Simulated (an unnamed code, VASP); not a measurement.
ReP in VASP and in the unnamed code

File POSCAR:

```
ReP
1.0
    0.0000000000      2.4294353762      2.4294353762
    2.4294353762      0.0000000000      2.4294353762
    2.4294353762      2.4294353762      0.0000000000
Re P
1 1
Direct
    0.5000000000      0.5000000000      0.5000000000
    0.0000000000      0.0000000000      0.0000000000
```

File INCAR.step1:

```
  PREC = Accurate
  ENCUT = 520
  ISMEAR = 0
  SIGMA = 0.05
  LREAL = False
  LASPH = True
  NELM = 80
  NBANDS = 13
  GGA = PE
  ALGO = Normal
  EDIFF = 1E-4
  LWAVE = True
  LCHARG = False
```

INCAR.step2

```
  PREC = Accurate
  ENCUT = 520
  EDIFF = 1E-6
  ISMEAR = 0
  SIGMA = 0.05
  LREAL = False
  LASPH = True
  NELM = 80
  ALGO = Normal
  ISIF = 2
  LWAVE = False
  LCHARG = True
  METAGGA = R2SCAN
  LMIXTAU = True
  LELF = True
  LVHAR = True
  NBANDS = 13
  ISTART = 1
```

File KPOINTS:

```
Automatic mesh
0
Gamma
  12 12 12
```

Input for the unnamed code:

```yaml
crystal:
  lattice:
    - [0.0, 2.4294353762, 2.4294353762]
    - [2.4294353762, 0.0, 2.4294353762]
    - [2.4294353762, 2.4294353762, 0.0]
  atoms:
    - { symbol: Re, position: [0.5, 0.5, 0.5] }
    - { symbol: P, position: [0.0, 0.0, 0.0] }
basis:
  ecutwfc: 500
  ecutrho_ratio: 4
kpoints:
  mp_grid: { grid: [12, 12, 12] }
hamiltonian:
  xc: r2scan
scf:
  occupations: { method: gaussian, width: 0.05 }
output:
  forces: true
  stress: true
  eigenvalues: true
```

Alike in both runs: task single point; functional r2SCAN; k mesh 12 × 12 × 12; occupations gaussian, width 0.05 eV; no spin polarisation.

```csv
,VASP,unnamed code
version,VASP 6.6.1,unnamed code
potentials or method,"VASP PAW PBE potentials, release 64 (Re, P)","scalar-relativistic, plane waves, PAW"
plane-wave cutoff (eV),520,500
valence electrons in the cell,12,20
```

```csv
,VASP,unnamed code,unnamed code less VASP
gap on the k mesh at the Fermi level (eV),none,none,-
pressure (GPa),6.1,4.8,-1.28
```

VASP's potentials were made for PBE, not for r2SCAN. A gap of «none» marks a metal or a gap that the smearing closes. VASP's potentials hold 12 valence electrons a cell and the unnamed code's 20, so a difference there can come from the potentials and not from the codes.

Neither program's run includes spin-orbit coupling.

Time and hardware:

- unnamed code: 2.5 s of wall time on 2 threads of an Arm Neoverse V1, started by `dft run input.yaml --threads 2 --pin off --max-ram 2662MiB --backend cpu --events-out ev --progress --plain --runs-dir out`.

Each run was timed once on a host shared with other jobs, which can slow it. A time includes anything else that the run computed. The unnamed code was a development build.
